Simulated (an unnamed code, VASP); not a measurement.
# BaTiO3: VASP beside the unnamed code

The input POSCAR:

```
BaTiO3
1.0
    2.8276681575      1.6325549719      2.3177316080
   -2.8276681575      1.6325549719      2.3177316080
    0.0000000000     -3.2651099438      2.3177316080
Ba Ti O
1 1 3
Direct
    0.0000000000      0.0000000000      0.0000000000
    0.5140000000      0.5140000000      0.5140000000
    0.4916000000      0.4916000000      0.9815000000
    0.4916000000      0.9815000000      0.4916000000
    0.9815000000      0.4916000000      0.4916000000
```

The input INCAR.step1:

```
PREC = Accurate
ENCUT = 520
ISMEAR = 1
SIGMA = 0.38
LREAL = F
LASPH = T
NELM = 60
NBANDS = 28
GGA = PE
ALGO = Normal
EDIFF = 1E-4
LWAVE = T
LCHARG = F
```

The input INCAR.step2:

```
PREC = Accurate
ENCUT = 520
EDIFF = 1E-7
ISMEAR = 1
SIGMA = 0.38
LREAL = F
LASPH = T
NELM = 60
ALGO = Normal
ISIF = 2
LWAVE = F
LCHARG = F
METAGGA = R2SCAN
LMIXTAU = T
NBANDS = 28
ISTART = 1
```

The input KPOINTS:

```
Automatic mesh
0
Gamma
  6 6 6
```

Input for the unnamed code:

```yaml
crystal:
  lattice:
    - [2.8276681575, 1.6325549719, 2.317731608]
    - [-2.8276681575, 1.6325549719, 2.317731608]
    - [0.0, -3.2651099438, 2.317731608]
  atoms:
    - { symbol: Ba, position: [0.0, 0.0, 0.0] }
    - { symbol: Ti, position: [0.514, 0.514, 0.514] }
    - { symbol: O, position: [0.4916, 0.4916, 0.9815] }
    - { symbol: O, position: [0.4916, 0.9815, 0.4916] }
    - { symbol: O, position: [0.9815, 0.4916, 0.4916] }
basis:
  ecutwfc: 500
kpoints:
  mp_grid: { grid: [6, 6, 6] }
hamiltonian:
  xc: r2scan
scf:
  occupations: { method: cold, width: 1.12 }
output:
  forces: true
  stress: true
  eigenvalues: true
```

Alike in both runs: task single point; functional r2SCAN; k mesh 6 × 6 × 6; no spin polarisation.

|  | VASP | unnamed code |
| --- | --- | --- |
| version | VASP 6.6.1 | unnamed code |
| potentials or method | VASP PAW PBE potentials, release 64 (Ba_sv, Ti_sv, O) | scalar-relativistic, plane waves, PAW |
| plane-wave cutoff (eV) | 520 | 500 |
| occupations | methfessel-paxton of order 1, width 0.38 eV | cold, width 1.12 eV |
| valence electrons in the cell | 40 | 40 |

VASP gave:

* gap on the k mesh at the Fermi level (eV): 2.75
* least direct gap on the mesh (eV): 3.15
* pressure (GPa): 3.9
* traceless stress, the component that is largest in VASP (GPa): -0.19
* rms of the force components (eV/Å): 0.093

Problem. Which values does the unnamed code return?

Solution. gap on the k mesh at the Fermi level (eV): 2.77; least direct gap on the mesh (eV): 3.13; pressure (GPa): 1.9; traceless stress, the component that is largest in VASP (GPa): -0.11; rms of the force components (eV/Å): 0.053.

VASP's potentials were made for PBE, not for r2SCAN. Atom by atom the forces differ by 0.059 eV/Å (rms over components).

Neither program's run includes spin-orbit coupling.

How long it took:

|  | VASP | unnamed code |
| --- | --- | --- |
| wall time | not given | 29 s |
| run on | 1 core | 1 thread |
| processor | Intel Xeon Platinum 8259CL (Skylake/Cascade Lake) | Intel Xeon Platinum 8259CL (Skylake/Cascade Lake) |
| launch command | `mpirun -np 1 vasp_std > vasp.out` | `dft run input.yaml --threads 1 --pin off --max-ram 2560MiB --backend cpu --events-out ev --progress --plain --runs-dir out` |

Each time is that of a single run on a host shared with other jobs, which can slow it. A run may also have computed things that aren't shown. The unnamed code was a development build.
